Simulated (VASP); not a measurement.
# TiTe (Fm-3m) in VASP: single point with PBE

Aim: the single point of TiTe with PBE.

All numbers are computed with VASP 6.6.1; they aren't measurements. Logs are shortened: lines on timing, memory, paths and dates and some standing lists are left out, and cuts for length are marked.

## 1. The cell of the first run

The structure is cubic, space group Fm-3m (No. 225). Conventional cell: a = 5.934 Å, b = 5.934 Å, c = 5.934 Å, α = 90.00°, β = 90.00°, γ = 90.00°. Ti (site symmetry m-3m) has 6 Te at 2.97 Å within 3.9 Å. Te (site symmetry m-3m) has 6 Ti at 2.97 Å within 3.9 Å.

## 2. Single point, PBE, collinear spin

The input, INCAR:

```
  PREC = Accurate
  ENCUT = 500
  EDIFF = 1E-6
  ISMEAR = -1
  SIGMA = 0.1
  LREAL = False
  LASPH = True
  NELM = 200
  ALGO = Normal
  ISIF = 2
  LWAVE = False
  LCHARG = True
  ISPIN = 2
  MAGMOM = 2 2 0 0
  LORBIT = 11
  LMAXMIX = 4
  GGA = PE
  LELF = True
  LVHAR = True
  NBANDS = 30
  GGA_COMPAT = False
```

The input, KPOINTS:

```
Automatic mesh
0
Gamma
  6 6 6
```

The input, POSCAR:

```
TiTe
1.0
    5.9342100900      2.9671050400      2.9671050400
    2.9671050400      5.9342100900      2.9671050400
    2.9671050400      2.9671050400      5.9342100900
Ti Te
2 2
Direct
    0.0000000000      0.0000000000      0.0000000000
    0.5000000000      0.5000000000      0.5000000000
    0.2500000000      0.2500000000      0.2500000000
    0.7500000000      0.7500000000      0.7500000000
```

Potentials or basis: VASP PAW PBE potentials, release 64 (Ti_sv, Te).

Command:

```
> cat potpaw_PBE.64/Ti_sv/POTCAR potpaw_PBE.64/Te/POTCAR > POTCAR
> mpirun -np 1 vasp_std > vasp.out
```

OUTCAR:

```text
PREC = Accurate
   ENCUT = 500
   EDIFF = 1E-6
   ISMEAR = -1
   LREAL = False
   LASPH = True
   NELM = 200
   ISIF = 2
   ISPIN = 2
   LORBIT = 11
   GGA = PE

 ion  position               nearest neighbor table
   1  0.000  0.000  0.000-   4 2.97   4 2.97   4 2.97   3 2.97   3 2.97   3 2.97
   2  0.500  0.500  0.500-   3 2.97   3 2.97   3 2.97   4 2.97   4 2.97   4 2.97
   3  0.250  0.250  0.250-   1 2.97   1 2.97   1 2.97   2 2.97   2 2.97   2 2.97
   4  0.750  0.750  0.750-   2 2.97   2 2.97   2 2.97   1 2.97   1 2.97   1 2.97

  LATTYP: Found a trigonal (rhomboedric) cell.
 ALAT       =     7.2678933694
 COS(alpha) =     0.8333333326

  Lattice vectors:

 A1 = (   5.9342100900,   2.9671050400,   2.9671050400)
 A2 = (   2.9671050400,   5.9342100900,   2.9671050400)
 A3 = (   2.9671050400,   2.9671050400,   5.9342100900)

Analysis of symmetry for initial positions (statically):
=====================================================================
 Subroutine PRICEL returns following result:

  LATTYP: Found a face centered cubic cell.
 ALAT       =     5.9342101000
[... 12 lines left out ...]
 Subroutine GETGRP returns: Found 12 space group operations
 (whereof 12 operations were pure point group operations)
 out of a pool of 12 trial point group operations.

The static configuration has the point symmetry D_3d.

Analysis of symmetry for dynamics (positions and initial velocities):
=====================================================================
 Subroutine PRICEL returns following result:

  LATTYP: Found a face centered cubic cell.
 ALAT       =     5.9342101000
[... 12 lines left out ...]
 Subroutine GETGRP returns: Found 12 space group operations
 (whereof 12 operations were pure point group operations)
 out of a pool of 12 trial point group operations.

The dynamic configuration has the point symmetry D_3d.

Analysis of structural, dynamic, and magnetic symmetry:
=====================================================================
 Subroutine PRICEL returns following result:

  LATTYP: Found a face centered cubic cell.
 ALAT       =     5.9342101000
[... 12 lines left out ...]
 Subroutine GETGRP returns: Found 12 space group operations
 (whereof 12 operations were pure point group operations)
 out of a pool of 12 trial point group operations.

The overall configuration has the point symmetry D_3d.

 Subroutine INISYM returns: Found 12 space group operations
 (whereof 12 operations are pure point group operations),
 and found     2 'primitive' translations

----------------------------------------------------------------------------------------

                                     Primitive cell

  volume of cell :      52.2431

  direct lattice vectors                    reciprocal lattice vectors
[... 118 lines left out ...]
 spin polarized calculation
  energy-cutoff  :      500.00
  volume of cell :      104.49
 maximum number of plane-waves:      2713
 NGX is ok and might be reduce to    54
   NGX = 27   NGY = 27   NGZ = 27

 number of electron      36.0000005 magnetization       3.5213586

 Free energy of the ion-electron system (eV)
  ---------------------------------------------------
  ext. energy  EPLUGINS =         0.00000000
  ---------------------------------------------------
  free energy    TOTEN  =       -23.23532056 eV

  energy without entropy =      -22.97397600  energy(sigma->0) =      -23.10464828

 E-fermi :   7.4838     XC(G=0):  -9.8680

 val. band max:        7.4821252440   @ k =   0.3333   0.1667   0.1667
 cond. band min:       7.4926504202   @ k =   0.5000   0.5000   0.1667
 fundamental gap:      0.0105251762
 Fermi energy:         7.4838243540

 spin component 1

 k-point     1 :       0.0000    0.0000    0.0000
  band No.  band energies     occupation
      1     -50.5427      1.00000
      2     -50.5419      1.00000
      3     -26.8550      1.00000
      4     -26.8413      1.00000
      5     -26.8413      1.00000
      6     -26.8403      1.00000
[... 781 lines left out ...]
     29      12.0670      0.00000
     30      12.9306      0.00000

 [... further k-points ...]

 spin component 2

 k-point     1 :       0.0000    0.0000    0.0000
  band No.  band energies     occupation
      1     -49.1592      1.00000
      2     -49.1583      1.00000
      3     -25.4706      1.00000
      4     -25.4544      1.00000
      5     -25.4544      1.00000
      6     -25.4535      1.00000
[... 781 lines left out ...]
     29      12.5256      0.00000
     30      13.6256      0.00000

 [... further k-points ...]

------------------------ aborting loop because EDIFF is reached ----------------------------------------

  FORCE on cell =-STRESS in cart. coord.  units (eV):
  Direction    XX          YY          ZZ          XY          YZ          ZX
  --------------------------------------------------------------------------------------
  -------------------------------------------------------------------------------------
  Total       -3.1129859     -3.1129859     -3.1129859      0.0089664      0.0089664      0.0089664
  in kB      -47.7341270    -47.7341270    -47.7341270      0.1374897      0.1374897      0.1374897
  external PRESSURE =     -47.7341270 kB  Pullay stress =       0.0000000 kB

 VOLUME and BASIS-vectors are now :
 -----------------------------------------------------------------------------
  energy-cutoff  :      500.00
  volume of cell :      104.49
      direct lattice vectors                 reciprocal lattice vectors
     5.934210090  2.967105040  2.967105040     0.252771637 -0.084257212 -0.084257212
     2.967105040  5.934210090  2.967105040    -0.084257212  0.252771637 -0.084257212
     2.967105040  2.967105040  5.934210090    -0.084257212 -0.084257212  0.252771637

 POSITION                                       TOTAL-FORCE (eV/Angst)
 -----------------------------------------------------------------------------------
      0.00000      0.00000      0.00000        -0.000000      0.000000      0.000000
      5.93421      5.93421      5.93421         0.000000      0.000000      0.000000
      2.96711      2.96711      2.96711        -0.000000     -0.000000     -0.000000
      8.90132      8.90132      8.90132         0.000000     -0.000000      0.000000
 -----------------------------------------------------------------------------------
    total drift:                                0.000000     -0.000000      0.000000

  FREE ENERGIE OF THE ION-ELECTRON SYSTEM (eV)
  ---------------------------------------------------
  free  energy   TOTEN  =       -23.2353205634 eV

  energy  without entropy=      -22.9739759982  energy(sigma->0) =      -23.10464828

 total charge

# of ion       s       p       d       tot
------------------------------------------
    1        2.117   6.028   1.977  10.122
    2        2.117   6.028   1.977  10.122
    3        1.337   2.074   0.036   3.447
    4        1.337   2.074   0.036   3.447
--------------------------------------------------
tot          6.908  16.205   4.027  27.140

 magnetization (x)

# of ion       s       p       d       tot
------------------------------------------
    1        0.022   0.007   1.388   1.417
    2        0.022   0.007   1.388   1.417
    3       -0.004  -0.066   0.018  -0.053
    4       -0.004  -0.066   0.018  -0.053
--------------------------------------------------
tot          0.036  -0.118   2.811   2.729
```

OSZICAR:

```text
N       E                     dE             d eps       ncg     rms          rms(c)
DAV:   1     0.356656144178E+03    0.35666E+03   -0.15839E+04  3840   0.116E+03
DAV:   2     0.116639527958E+02   -0.34499E+03   -0.33264E+03  3990   0.349E+02
DAV:   3    -0.221581744297E+02   -0.33822E+02   -0.32953E+02  5810   0.103E+02
DAV:   4    -0.249220508633E+02   -0.27639E+01   -0.26999E+01  5936   0.238E+01
DAV:   5    -0.250499409083E+02   -0.12789E+00   -0.12780E+00  5136   0.376E+00    0.147E+01
DAV:   6    -0.230889354019E+02    0.19610E+01   -0.14461E+01  4982   0.246E+01    0.809E+00
DAV:   7    -0.232007977226E+02   -0.11186E+00   -0.13829E+00  4450   0.923E+00    0.285E+00
DAV:   8    -0.232264988371E+02   -0.25701E-01   -0.14294E-01  4590   0.217E+00    0.121E+00
DAV:   9    -0.232328113498E+02   -0.63125E-02   -0.13733E-02  5566   0.786E-01    0.437E-01
DAV:  10    -0.232347780835E+02   -0.19667E-02   -0.25358E-03  4756   0.261E-01    0.206E-01
DAV:  11    -0.232352339692E+02   -0.45589E-03   -0.92311E-04  5020   0.152E-01    0.916E-02
DAV:  12    -0.232353094247E+02   -0.75456E-04   -0.11221E-04  5222   0.543E-02    0.455E-02
DAV:  13    -0.232353188031E+02   -0.93784E-05   -0.28829E-05  4824   0.345E-02    0.144E-02
DAV:  14    -0.232353199130E+02   -0.11098E-05   -0.39889E-06  4266   0.116E-02    0.767E-03
DAV:  15    -0.232353205634E+02   -0.65046E-06   -0.18592E-06  3476   0.945E-03
   1 F= -.23235321E+02 E0= -.23104648E+02  d E =-.261345E+00  mag=     3.5210
```

Wall time 12 min (1 thread of Oxide Virtual Turin-like, shared host); peak memory 0.53 GiB.

What came out:

```
Free energy                                           : -23.2353 eV
Pressure                                              : -4.8 GPa
Net moment                                            : 3.52 μB per cell
Site moments                                          : Ti +1.42; Te -0.05 μB
Valence electrons inside the program's atomic spheres : Ti 10.12; Te 3.45
```

Levels at points of the mesh, in eV from the Fermi level:
Spin up:
```tsv
k point	band 16	band 17	band 18	band 19	band 20	band 21	band 22	band 23	band 24	band 25
(0.00, 0.00, 0.00)	-1.36	-0.87	-0.87	-0.87	-0.43	-0.43	-0.02	-0.02	0.14	1.89
(0.50, 0.00, 0.00)	-3.21	-0.75	-0.75	0.08	0.08	0.16	0.16	0.95	0.95	1.20
(0.50, 0.50, 0.00)	-3.02	-1.79	-0.03	-0.02	-0.02	0.14	0.21	0.21	0.47	1.25
(0.50, 0.50, 0.50)	-2.73	-0.46	-0.46	-0.46	-0.46	-0.35	-0.35	1.34	1.34	1.34
```
Spin down:
| k point | band 13 | band 14 | band 15 | band 16 | band 17 | band 18 | band 19 | band 20 |
| --- | --- | --- | --- | --- | --- | --- | --- | --- |
| (0.00, 0.00, 0.00) | -3.07 | -1.36 | -1.36 | -1.36 | 0.42 | 0.42 | 0.46 | 0.46 |
| (0.50, 0.00, 0.00) | -3.76 | -3.76 | -3.01 | -3.01 | 0.44 | 0.44 | 1.49 | 1.49 |
| (0.50, 0.50, 0.00) | -3.07 | -3.07 | -2.92 | -2.92 | -0.72 | 0.87 | 1.30 | 1.48 |
| (0.50, 0.50, 0.50) | -2.47 | -2.47 | -2.47 | -2.47 | 0.88 | 0.88 | 0.88 | 0.88 |

Caveat: the cell stands under tension; spin-orbit coupling is left out, which moves the levels of the heavy elements.
